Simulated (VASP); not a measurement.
Set up this calculation in VASP 6.6.1, as the native input.

| Quantity | Value |
| --- | --- |
| Task | single point |
| Functional | HSE06 |
| Potentials or basis | VASP PAW PBE potentials, release 64 (Ca_sv, O) |
| Cutoff | 520 eV |
| k mesh | 4 × 4 × 4 |
| Occupations | gaussian, width 0.01 eV |
| Spin | no spin polarisation |
| Dipole correction | no |
| Grid for exact exchange (PRECFOCK) | Normal |
| Further INCAR settings | ALGO = Normal; EDIFF = 1e-07; NBANDS = 15 |
| Share of exact exchange | 0.25 |
| Screening parameter | 0.2079 1/Å |

The system is CaO.

```
Ca O
1.0
     0.00000    2.39755    2.39755
     2.39755    0.00000    2.39755
     2.39755    2.39755    0.00000
Ca O
1 1
Cartesian
  0.0000 0.0000 0.0000
  2.3975 2.3975 2.3975
```

The input as run:

POSCAR

```
CaO
1.0
    0.0000000000      2.3975473901      2.3975473901
    2.3975473901      0.0000000000      2.3975473901
    2.3975473901      2.3975473901      0.0000000000
Ca O
1 1
Direct
    0.0000000000      0.0000000000      0.0000000000
    0.5000000000      0.5000000000      0.5000000000
```

INCAR.step1

```
ALGO = Normal
EDIFF = 1E-5
ENCUT = 520
GGA = PE
ISIF = 2
ISMEAR = 0
LASPH = T
LREAL = F
LWAVE = T
NBANDS = 15
NELM = 80
PREC = Accurate
SIGMA = 0.01
```

INCAR.step2

```
ALGO = Normal
EDIFF = 1E-7
ENCUT = 520
GGA = PE
HFSCREEN = 0.2079
ISIF = 2
ISMEAR = 0
ISTART = 1
LASPH = T
LCHARG = T
LELF = T
LHFCALC = T
LREAL = F
LVHAR = T
LWAVE = F
NBANDS = 15
NELM = 80
PREC = Accurate
PRECFOCK = Normal
SIGMA = 0.01
```

KPOINTS

```
k-points
0
Gamma
  4 4 4
```

Potentials or basis: VASP PAW PBE potentials, release 64 (Ca_sv, O).

Command:

```sh
$ cat potpaw_PBE.64/Ca_sv/POTCAR potpaw_PBE.64/O/POTCAR > POTCAR
$ cp INCAR.step1 INCAR
$ mpirun -np 1 vasp_std > vasp.out
$ cp INCAR.step2 INCAR
$ mpirun -np 1 vasp_std > vasp.out
```

Results of the run:

* Pressure: 1.0 GPa
* Band gap on the k mesh: 5.29 eV (least direct gap 5.71 eV)

Caveat: the k points lie up to 0.57 Å⁻¹ apart; the PAW data sets were made with another functional, which shifts forces and pressure a little.

Run time: 3.4 min on 1 thread of Intel(R) Xeon(R) Platinum 8488C (Sapphire Rapids), with other jobs on the host, peak memory 0.25 GiB.
